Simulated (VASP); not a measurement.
# Au in VASP: single point with PBE+D3(BJ)

Aim: the single point of Au with PBE+D3(BJ).

All numbers are computed with VASP 6.6.1; they aren't measurements. Logs are shortened: lines on timing, memory, paths and dates and some standing lists are left out, and cuts for length are marked.

## 1. The cell of the first run

The cell holds a slab with vacuum, 3 atoms: a = 2.894 Å, b = 2.894 Å, c = 28.638 Å, α = 90.00°, β = 90.00°, γ = 120.00°.

## 2. Single point, PBE+D3(BJ)

INCAR

```
SYSTEM = Au
ALGO     = Normal         ! electronic algorithm
DIPOL    = 0.5 0.5 0.328
EDIFF    = 1E-6           ! SCF threshold, eV
ENCUT    = 400            ! plane-wave cutoff, eV
GGA      = PE             ! functional
GGA_COMPAT= .FALSE.      
IDIPOL   = 3            
ISIF     = 2              ! what is computed and relaxed
ISMEAR   = 1              ! smearing method
IVDW     = 12             ! dispersion correction
LASPH    = .TRUE.         ! aspherical terms in the spheres
LCHARG   = .FALSE.        ! write CHGCAR
LDIPOL   = .TRUE.       
LREAL    = .FALSE.        ! projectors in reciprocal space
LWAVE    = .FALSE.        ! write WAVECAR
NBANDS   = 24             ! bands
NELM     = 120            ! most SCF steps
NELMDL   = -8           
PREC     = Accurate       ! precision mode
SIGMA    = 0.1            ! smearing width, eV
```

KPOINTS

```
k-points
0
G
  15 15 1
  0 0 0
```

POSCAR

```
Au
1.0
    2.8939869520      0.0000000000      0.0000000000
   -1.4469934760      2.5062662187      0.0000000000
    0.0000000000      0.0000000000     28.6380180325
Au
3
Direct
    0.0000000000      0.0000000000      0.2444303231
    0.6666666667      0.3333333333      0.3285991481
    0.3333333333      0.6666666667      0.4121626467
```

Potentials or basis: VASP PAW PBE potentials, release 64 (Au).

On the command line:

```
$ cat potpaw_PBE.64/Au/POTCAR > POTCAR
$ mpirun -np 1 vasp_std > vasp.out
```

OUTCAR:

```text
SYSTEM = Au
   EDIFF = 1E-6
   ENCUT = 400
   GGA = PE
   ISIF = 2
   ISMEAR = 1
   IVDW = 12
   LASPH = .TRUE.
   LREAL = .FALSE.
   NELM = 120
   NELMDL = -8
   PREC = Accurate
 IVDW          = 12

 ion  position               nearest neighbor table
   1  0.000  0.000  0.244-   2 2.93   2 2.93   2 2.93
   2  0.667  0.333  0.329-   3 2.92   3 2.92   3 2.92   1 2.93   1 2.93   1 2.93
   3  0.333  0.667  0.412-   2 2.92   2 2.92   2 2.92

  LATTYP: Found a hexagonal cell.
 ALAT       =     2.8939869520
 C/A-ratio  =     9.8956970116

  Lattice vectors:

 A1 = (   2.8939869520,   0.0000000000,   0.0000000000)
 A2 = (  -1.4469934760,   2.5062662187,   0.0000000000)
 A3 = (   0.0000000000,   0.0000000000,  28.6380180325)

Analysis of symmetry for initial positions (statically):
=====================================================================
 Subroutine PRICEL returns:
 Original cell was already a primitive cell.

 Routine SETGRP: Setting up the symmetry group for a
 hexagonal supercell.

 Subroutine GETGRP returns: Found  6 space group operations
 (whereof  6 operations were pure point group operations)
 out of a pool of 24 trial point group operations.

The static configuration has the point symmetry C_3v.

Analysis of symmetry for dynamics (positions and initial velocities):
=====================================================================
 Subroutine PRICEL returns:
 Original cell was already a primitive cell.

 Routine SETGRP: Setting up the symmetry group for a
 hexagonal supercell.

 Subroutine GETGRP returns: Found  6 space group operations
 (whereof  6 operations were pure point group operations)
 out of a pool of 24 trial point group operations.

The dynamic configuration has the point symmetry C_3v.

 Subroutine INISYM returns: Found  6 space group operations
 (whereof  6 operations are pure point group operations),
 and found     1 'primitive' translations

----------------------------------------------------------------------------------------

                                     Primitive cell

  volume of cell :     207.7145

  direct lattice vectors                    reciprocal lattice vectors
     2.893986952  0.000000000  0.000000000     0.345544060  0.199499956  0.000000000
    -1.446993476  2.506266219  0.000000000     0.000000000  0.398999912  0.000000000
     0.000000000  0.000000000 28.638018032     0.000000000  0.000000000  0.034918618

  length of vectors
     2.893986952  2.893986952 28.638018032     0.398999912  0.398999912  0.034918618

  position of ions in fractional coordinates (direct lattice)
     0.000000000  0.000000000  0.244430323
     0.666666667  0.333333333  0.328599148
     0.333333333  0.666666667  0.412162647

  ion indices of the primitive-cell ions
   primitive index   ion index
                 1           1
                 2           2
                 3           3

----------------------------------------------------------------------------------------

 KPOINTS: k-points

Automatic generation of k-mesh.
 Grid dimensions read from file:
 generate k-points for:   15   15    1

 Generating k-lattice:

  Cartesian coordinates                     Fractional coordinates (reciprocal lattice)
     0.023036271  0.013299997  0.000000000     0.066666667 -0.000000000  0.000000000
     0.000000000  0.026599994  0.000000000     0.000000000  0.066666667  0.000000000
     0.000000000  0.000000000  0.034918618     0.000000000  0.000000000  1.000000000

  Length of vectors
     0.026599994  0.026599994  0.034918618

  Shift w.r.t. Gamma in fractional coordinates (k-lattice)
     0.000000000  0.000000000  0.000000000

 Subroutine IBZKPT returns following result:
 ===========================================

 Found     27 irreducible k-points:

 Following reciprocal coordinates:
            Coordinates               Weight
  0.000000  0.000000  0.000000      1.000000
  0.066667  0.000000  0.000000      6.000000
  0.133333  0.000000  0.000000      6.000000
  0.200000 -0.000000  0.000000      6.000000
  0.266667  0.000000  0.000000      6.000000
  0.333333  0.000000  0.000000      6.000000
[... 16 lines left out ...]
  0.333333  0.200000  0.000000     12.000000
  0.400000  0.200000  0.000000      6.000000
 [... further k-points ...]
   k-points           NKPTS =     27   k-points in BZ     NKDIM =     27   number of bands    NBANDS=     24
   number of dos      NEDOS =    301   number of ions     NIONS =      3
   total plane-waves  NPLWV =  76800
   dimension x,y,z NGX =    20 NGY =   20 NGZ =  192
   dimension x,y,z NGXF=    40 NGYF=   40 NGZF=  384
   ions per type =               3
   NGX,Y,Z   is equivalent  to a cutoff of  11.49, 11.49, 11.15 a.u.
   NGXF,Y,Z  is equivalent  to a cutoff of  22.98, 22.98, 22.29 a.u.
 SYSTEM =  Au
   PREC   = accura    normal or accurate (medium, high low for compatibility)
   ISTART =      0    job   : 0-new  1-cont  2-samecut
   ICHARG =      2    charge: 1-file 2-atom 10-const
   ISPIN  =      1    spin polarized calculation?
   LNONCOLLINEAR =      F non collinear calculations
   LSORBIT =      F    spin-orbit coupling
   LASPH  =      T    aspherical Exc in radial PAW
   ENCUT  =  400.0 eV  29.40 Ry    5.42 a.u.   4.72  4.72 46.70*2*pi/ulx,y,z
   NELM   =    120;   NELMIN=  2; NELMDL= -8     # of ELM steps
   EDIFF  = 0.1E-05   stopping-criterion for ELM
   LREAL  =      F    real-space projection
   EDIFFG = 0.1E-04   stopping-criterion for IOM
   NSW    =      0    number of steps for IOM
   IBRION =     -1    ionic relax: 0-MD 1-quasi-New 2-CG
   NFREE  =      0    steps in history (QN), initial steepest desc. (CG)
   ISIF   =      2    stress and relaxation
   ISYM   =      2    0-nonsym 1-usesym 2-fastsym
   POTIM  = 0.5000    time-step for ionic-motion
   TEBEG  =    0.0;   TEEND  =   0.0 temperature during run
   PSTRESS=    0.0 pullay stress
   NELECT =      33.0000    total number of electrons
   NUPDOWN=      -1.0000    fix difference up-down
   EMIN   =  10.00;   EMAX   =-10.00  energy-range for DOS
   EFERMI =   0.00;   METHOD = LEGACY
   ISMEAR =     1;   SIGMA  =   0.10  broadening in eV -4-tet -1-fermi 0-gaus
   EFERMI_NEDOS =   21; number of points for ismear=-14 and -15
   IALGO  =     38    algorithm
   IMIX   =      4    mixing-type and parameters
     AMIX     =   0.40;   BMIX     =  1.00
     AMIX_MAG =   1.60;   BMIX_MAG =  1.00
  volume/ion in A,a.u.               =      69.24       467.24
  Fermi-wavevector in a.u.,A,eV,Ry     =   0.886660  1.675545 10.696443  0.786166
  Thomas-Fermi vector in A             =   2.007856
   LORBIT       =      0    0 simple, 1 ext, 2 COOP (PROOUT), +10 PAW based schemes
   GGA     = PE    functional components
   LHFCALC =     F    Hartree Fock is set to
   AEXX    =    0.0000 exact exchange contribution
   IVDW    =    12    specifies the selected vdW correction
   LEPSILON=     F    determine dielectric tensor
   LRPA    =     F    only Hartree local field effects (RPA)
 non-spin polarized calculation
 Methfessel and Paxton  Order N= 1 SIGMA  =   0.10
  energy-cutoff  :      400.00
  volume of cell :      207.71
 maximum number of plane-waves:      3799
 NGX is ok and might be reduce to    20

 dipolmoment           0.000000      0.000000      0.004351 electrons x Angstroem

 number of electron      33.0000004 magnetization

 dipolmoment           0.000000      0.000000     -0.000284 electrons x Angstroem

 Free energy of the ion-electron system (eV)
  ---------------------------------------------------
  ext. energy  EPLUGINS =         0.00000000
  ---------------------------------------------------
  free energy    TOTEN  =        -9.06912521 eV

  energy without entropy =       -9.06724403  energy(sigma->0) =       -9.06849815

 E-fermi :  -1.6338     XC(G=0):  -3.7536

 val. band max:       -1.6539824142   @ k =   0.1333   0.1333   0.0000
 cond. band min:      -1.5883131993   @ k =   0.2000   0.0667   0.0000
 fundamental gap:      0.0656692149
 Fermi energy:        -1.6337791529

 k-point     1 :       0.0000    0.0000    0.0000
  band No.  band energies     occupation
      1     -10.3958      2.00000
      2      -8.9008      2.00000
      3      -8.4708      2.00000
      4      -6.0815      2.00000
      5      -5.9070      2.00000
      6      -5.9070      2.00000
[... 16 lines left out ...]
     23       4.3657      0.00000
     24       4.5635      0.00000

 k-point     2 :       0.0667    0.0000    0.0000
  band No.  band energies     occupation
      1     -10.2601      2.00000
      2      -8.7639      2.00000
      3      -8.3476      2.00000
      4      -6.0739      2.00000
      5      -6.0015      2.00000
      6      -5.8348      2.00000
[... 16 lines left out ...]
     23       4.4738      0.00000
     24       4.6571      0.00000

 k-point     3 :       0.1333    0.0000    0.0000
  band No.  band energies     occupation
      1      -9.8697      2.00000
      2      -8.3822      2.00000
      3      -8.0089      2.00000
      4      -6.2443      2.00000
      5      -6.1166      2.00000
      6      -5.9966      2.00000
[... 16 lines left out ...]
     23       4.7977      0.00000
     24       4.9411      0.00000
[... 514 lines left out ...]
 k-point    23 :       0.3333    0.2000    0.0000
  band No.  band energies     occupation
      1      -7.3889      2.00000
      2      -7.3632      2.00000
      3      -7.1039      2.00000
      4      -6.6420      2.00000
      5      -6.3997      2.00000
      6      -6.0510      2.00000
[... 16 lines left out ...]
     23       7.4963      0.00000
     24       7.7952      0.00000

 k-point    24 :       0.4000    0.2000    0.0000
  band No.  band energies     occupation
      1      -7.3905      2.00000
      2      -7.3771      2.00000
      3      -7.1312      2.00000
      4      -6.6802      2.00000
      5      -6.4269      2.00000
      6      -5.9607      2.00000
[... 16 lines left out ...]
     23       7.6522      0.00000
     24       7.8984      0.00000

 [... further k-points ...]

------------------------ aborting loop because EDIFF is reached ----------------------------------------

 vacuum level on the upper side and lower side of the slab       (xc-potential included)        -0.204        -0.199

 Edisp (eV)   -1.33770

 E8    (eV) :    -0.6284

  FORCE on cell =-STRESS in cart. coord.  units (eV):
  Direction    XX          YY          ZZ          XY          YZ          ZX
  --------------------------------------------------------------------------------------
  -------------------------------------------------------------------------------------
  Total      -2.33046    -2.33046    -0.01711     0.00000     0.00000     0.00000
  in kB     -17.97565   -17.97565    -0.13198     0.00000     0.00000     0.00000
  external pressure =      -12.03 kB  Pullay stress =        0.00 kB

 VOLUME and BASIS-vectors are now :
 -----------------------------------------------------------------------------
  energy-cutoff  :      400.00
  volume of cell :      207.71
      direct lattice vectors                 reciprocal lattice vectors
     2.893986952  0.000000000  0.000000000     0.345544060  0.199499956  0.000000000
    -1.446993476  2.506266219  0.000000000     0.000000000  0.398999912  0.000000000
     0.000000000  0.000000000 28.638018032     0.000000000  0.000000000  0.034918618

 POSITION                                       TOTAL-FORCE (eV/Angst)
 -----------------------------------------------------------------------------------
      0.00000      0.00000      7.00000         0.000000     -0.000000      0.026625
      1.44699      0.83542      9.41043         0.000000      0.000000     -0.062432
     -0.00000      1.67084     11.80352        -0.000000      0.000000      0.035808
 -----------------------------------------------------------------------------------
    total drift:                               -0.000000     -0.000000     -0.000067

  FREE ENERGIE OF THE ION-ELECTRON SYSTEM (eV)
  ---------------------------------------------------
  free  energy   TOTEN  =       -10.4068265645 eV

  energy  without entropy=      -10.4049453815  energy(sigma->0) =      -10.40619950

 vacuum level on the upper side and lower side of the slab         3.394         3.399
```

Run time: 2.2 min. Hardware: 1 thread of Intel Xeon 8481C, shared host; peak memory 0.28 GiB.

Results:

| Item | Value |
| --- | --- |
| Free energy | -10.4068 eV |
| Largest force | 0.062 eV/Å |
| Band gap on the k mesh | zero (an odd number of electrons rules out a gap without spin polarisation) |
| Dispersion energy per atom | -0.446 eV |

Forces in eV/Å, atoms in the order of the input:
```
Au   0.000  0.000  0.027
Au   0.000  0.000 -0.062
Au   0.000  0.000  0.036
```

Caveat: spin-orbit coupling is left out, which moves the levels of the heavy elements.

The gap in the log of VASP goes by the Fermi energy; the results here count the filled bands.